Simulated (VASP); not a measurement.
# Ca6Mn2C6O (R-3) in VASP: single point with PBE

Aim: the single point of Ca6Mn2C6O with PBE.

Everything below comes from runs of VASP 6.6.1. Logs are shortened: lines on timing, memory, paths and dates and some standing lists are left out, and cuts for length are marked.

### 1 The cell of the first run

The structure is trigonal, space group R-3 (No. 148). Conventional cell: a = 8.969 Å, b = 8.969 Å, c = 9.273 Å, α = 90.00°, β = 90.00°, γ = 120.00°. Within 2.4 Å of Mn (site symmetry 3) lie 3 C at 1.80 Å and 1 Mn at 2.28 Å. Within 3.3 Å of Ca (site symmetry 1) lie 5 C at 2.47 to 2.61 Å and 1 O at 2.54 Å and 1 Mn at 2.98 Å and 2 Ca at 3.26 Å. Within 2.4 Å of C (site symmetry 1) lie 1 Mn at 1.80 Å. Within 3.4 Å of O (site symmetry -3) lie 6 Ca at 2.54 Å.

### 2 Single point, PBE

INCAR reads:

```
  ALGO = Normal
  EDIFF = 1E-6
  ENCUT = 520
  GGA = PE
  ISIF = 2
  ISMEAR = -1
  LASPH = True
  LCHARG = True
  LELF = True
  LREAL = Auto
  LVHAR = True
  LWAVE = False
  NBANDS = 71
  NELM = 100
  PREC = Accurate
  SIGMA = 0.1
```

KPOINTS reads:

```
k-points
0
Gamma
  5 5 5
```

POSCAR reads:

```
Ca6Mn2C6O
1.0
    4.4847280000      2.5892610000      3.0910730000
   -4.4847280000      2.5892610000      3.0910730000
    0.0000000000     -5.1785110000      3.0910730000
Mn Ca C O
2 6 6 1
Direct
    0.3770100000      0.3770100000      0.3770100000
    0.6229900000      0.6229900000      0.6229900000
    0.2045000000      0.3570900000      0.8929100000
    0.8929100000      0.2045000000      0.3570900000
    0.3570900000      0.8929100000      0.2045000000
    0.7955000000      0.6429100000      0.1070900000
    0.1070900000      0.7955000000      0.6429100000
    0.6429100000      0.1070900000      0.7955000000
    0.5355000000      0.2818000000      0.1568000000
    0.1568000000      0.5355000000      0.2818000000
    0.2818000000      0.1568000000      0.5355000000
    0.4645000000      0.7182000000      0.8432000000
    0.8432000000      0.4645000000      0.7182000000
    0.7182000000      0.8432000000      0.4645000000
    0.0000000000      0.0000000000      0.0000000000
```

Potentials or basis: VASP PAW PBE potentials, release 64 (Mn_pv, Ca_sv, C, O).

The run is started by

```bash
> cat potpaw_PBE.64/Mn_pv/POTCAR potpaw_PBE.64/Ca_sv/POTCAR potpaw_PBE.64/C/POTCAR potpaw_PBE.64/O/POTCAR > POTCAR
> mpirun -np 1 vasp_std > vasp.out
```

OUTCAR:

```text
EDIFF = 1E-6
   ENCUT = 520
   GGA = PE
   ISIF = 2
   ISMEAR = -1
   LASPH = True
   LREAL = Auto
   NELM = 100
   PREC = Accurate

 ion  position               nearest neighbor table
   1  0.377  0.377  0.377-   9 1.80  11 1.80  10 1.80   2 2.28   3 2.98   5 2.98   4 2.98
   2  0.623  0.623  0.623-  12 1.80  14 1.80  13 1.80   1 2.28   6 2.98   8 2.98   7 2.98
   3  0.205  0.357  0.893-  11 2.47  13 2.50   9 2.53  10 2.53  15 2.54  12 2.61   1 2.98
   4  0.893  0.205  0.357-   9 2.47  14 2.50  10 2.53  11 2.53  15 2.54  13 2.61   1 2.98
   5  0.357  0.893  0.205-  10 2.47  12 2.50  11 2.53   9 2.53  15 2.54  14 2.61   1 2.98
   6  0.795  0.643  0.107-  14 2.47  10 2.50  12 2.53  13 2.53  15 2.54   9 2.61   2 2.98
   7  0.107  0.795  0.643-  12 2.47  11 2.50  13 2.53  14 2.53  15 2.54  10 2.61   2 2.98
   8  0.643  0.107  0.795-  13 2.47   9 2.50  14 2.53  12 2.53  15 2.54  11 2.61   2 2.98
   9  0.535  0.282  0.157-   1 1.80   4 2.47   8 2.50   3 2.53   5 2.53   6 2.61
  10  0.157  0.535  0.282-   1 1.80   5 2.47   6 2.50   4 2.53   3 2.53   7 2.61
  11  0.282  0.157  0.535-   1 1.80   3 2.47   7 2.50   5 2.53   4 2.53   8 2.61
  12  0.465  0.718  0.843-   2 1.80   7 2.47   5 2.50   6 2.53   8 2.53   3 2.61
  13  0.843  0.465  0.718-   2 1.80   8 2.47   3 2.50   7 2.53   6 2.53   4 2.61
  14  0.718  0.843  0.465-   2 1.80   6 2.47   4 2.50   8 2.53   7 2.53   5 2.61
  15  0.000  0.000  0.000-   4 2.54   7 2.54   5 2.54   8 2.54   3 2.54   6 2.54

  LATTYP: Found a trigonal (rhomboedric) cell.
 ALAT       =     6.0309029217
 COS(alpha) =    -0.1059552035

  Lattice vectors:

 A1 = (   4.4847280000,   2.5892610000,   3.0910730000)
 A2 = (  -4.4847280000,   2.5892610000,   3.0910730000)
 A3 = (   0.0000000000,  -5.1785110000,   3.0910730000)

Analysis of symmetry for initial positions (statically):
=====================================================================
 Subroutine PRICEL returns:
 Original cell was already a primitive cell.

 Routine SETGRP: Setting up the symmetry group for a
 trigonal (rhombohedral) supercell.

 Subroutine GETGRP returns: Found  6 space group operations
 (whereof  6 operations were pure point group operations)
 out of a pool of 12 trial point group operations.

The static configuration has the point symmetry S_6 .

Analysis of symmetry for dynamics (positions and initial velocities):
=====================================================================
 Subroutine PRICEL returns:
 Original cell was already a primitive cell.

 Routine SETGRP: Setting up the symmetry group for a
 trigonal (rhombohedral) supercell.

[... 146 lines left out ...]
   IMIX   =      4    mixing-type and parameters
     AMIX     =   0.40;   BMIX     =  1.00
     AMIX_MAG =   1.60;   BMIX_MAG =  1.00
  volume/ion in A,a.u.               =      14.36        96.89
  Fermi-wavevector in a.u.,A,eV,Ry     =   1.331998  2.517111 24.139708  1.774218
  Thomas-Fermi vector in A             =   2.460966
   LORBIT       =      0    0 simple, 1 ext, 2 COOP (PROOUT), +10 PAW based schemes
   GGA     = PE    functional components
   LHFCALC =     F    Hartree Fock is set to
   AEXX    =    0.0000 exact exchange contribution
   IVDW    =     0    specifies the selected vdW correction
   LEPSILON=     F    determine dielectric tensor
   LRPA    =     F    only Hartree local field effects (RPA)
 non-spin polarized calculation
  energy-cutoff  :      520.00
  volume of cell :      215.36
 maximum number of plane-waves:      5829
 NGX is ok and might be reduce to    48
   NGX = 23   NGY = 23   NGZ = 23

 number of electron     116.0000002 magnetization

 Free energy of the ion-electron system (eV)
  ---------------------------------------------------
  ext. energy  EPLUGINS =         0.00000000
  ---------------------------------------------------
  free energy    TOTEN  =       -91.18617375 eV

  energy without entropy =      -90.94337492  energy(sigma->0) =      -91.06477433

 E-fermi :   4.1802     XC(G=0): -10.6251

 val. band max:        4.1800310185   @ k =   0.4000   0.2000   0.0000
 cond. band min:       4.1887206484   @ k =   0.4000   0.4000   0.2000
 fundamental gap:      0.0086896299
 Fermi energy:         4.1802331454

 k-point     1 :       0.0000    0.0000    0.0000
  band No.  band energies     occupation
      1     -44.0511      2.00000
      2     -43.9869      2.00000
      3     -43.9869      2.00000
      4     -43.9411      2.00000
      5     -43.9410      2.00000
      6     -43.6421      2.00000
[... 1668 lines left out ...]
     69       7.3793      0.00000
     70       8.1672      0.00000
 [bands above 70 left out]

------------------------ aborting loop because EDIFF is reached ----------------------------------------

  FORCE on cell =-STRESS in cart. coord.  units (eV):
  Direction    XX          YY          ZZ          XY          YZ          ZX
  --------------------------------------------------------------------------------------
  -------------------------------------------------------------------------------------
  Total        2.8663342      2.8663307     16.1764479      0.0000002      0.0000192      0.0000000
  in kB       21.3238477     21.3238216    120.3432983      0.0000019      0.0001428      0.0000000
  external PRESSURE =      54.3303225 kB  Pullay stress =       0.0000000 kB

 VOLUME and BASIS-vectors are now :
 -----------------------------------------------------------------------------
  energy-cutoff  :      520.00
  volume of cell :      215.36
      direct lattice vectors                 reciprocal lattice vectors
     4.484728000  2.589261000  3.091073000     0.111489482  0.064368522  0.107837342
    -4.484728000  2.589261000  3.091073000    -0.111489482  0.064368522  0.107837342
     0.000000000 -5.178511000  3.091073000     0.000000000 -0.128737043  0.107837571

 POSITION                                       TOTAL-FORCE (eV/Angst)
 -----------------------------------------------------------------------------------
      0.00000      0.00000      3.49610         0.000000     -0.000001     -0.707319
      0.00000      0.00001      5.77712         0.000000      0.000001      0.707319
     -0.68432     -3.16984      4.49597         0.418136     -0.522426     -0.437210
      3.08733      0.99229      4.49597         0.243366      0.623328     -0.437210
     -2.40301      2.17757      4.49597        -0.661502     -0.100904     -0.437210
      0.68432      3.16985      4.77725        -0.418136      0.522426      0.437210
     -3.08733     -0.99228      4.77725        -0.243366     -0.623328      0.437210
      2.40301     -2.17756      4.77725         0.661502      0.100904      0.437210
      1.13778      1.30421      3.01101        -1.291813     -1.390562      0.299616
     -1.69837      0.33324      3.01101         1.850169     -0.423461      0.299616
      0.56059     -1.63744      3.01101        -0.558356      1.814023      0.299616
     -1.13778     -1.30420      6.26220         1.291813      1.390562     -0.299616
      1.69837     -0.33323      6.26220        -1.850169      0.423461     -0.299616
     -0.56059      1.63745      6.26220         0.558356     -1.814023     -0.299616
      0.00000      0.00000      0.00000        -0.000000     -0.000000      0.000000
 -----------------------------------------------------------------------------------
    total drift:                                0.000000     -0.000000      0.000000

  FREE ENERGIE OF THE ION-ELECTRON SYSTEM (eV)
  ---------------------------------------------------
  free  energy   TOTEN  =       -91.1861737491 eV

  energy  without entropy=      -90.9433749158  energy(sigma->0) =      -91.06477433
```

stdout:

```text
POSCAR found type information on POSCAR MnCaC O
 POSCAR found :  4 types and      15 ions
 scaLAPACK will be used
 LDA part: xc-table for (Slater+PW92), standard interpolation
 POSCAR, INCAR and KPOINTS ok, starting setup
 FFT: planning ... GRIDC
 FFT: planning ... GRID_SOFT
 FFT: planning ... GRID
 WAVECAR not read
 entering main loop
```

It took 17 min on 1 thread of Oxide Virtual Turin-like, shared host; peak memory 0.42 GiB.

Results:

```
Free energy            : -91.1862 eV
Pressure               : 5.4 GPa
Largest force          : 1.922 eV/Å
Band gap on the k mesh : zero (band 58 reaches 4.28 eV, above the bottom of band 59 at 3.94 eV)
```

Forces on the atoms (eV/Å):
```
Mn   0.000  0.000 -0.707
Mn   0.000  0.000  0.707
Ca   0.418 -0.522 -0.437
Ca   0.243  0.623 -0.437
Ca  -0.662 -0.101 -0.437
Ca  -0.418  0.522  0.437
Ca  -0.243 -0.623  0.437
Ca   0.662  0.101  0.437
C   -1.292 -1.391  0.300
C    1.850 -0.423  0.300
C   -0.558  1.814  0.300
C    1.292  1.391 -0.300
C   -1.850  0.423 -0.300
C    0.558 -1.814 -0.300
O    0.000  0.000  0.000
```

Caveat: the run has no spin polarisation; forces of over 1 eV/Å act on the atoms, so gaps and moduli don't describe the material at rest.
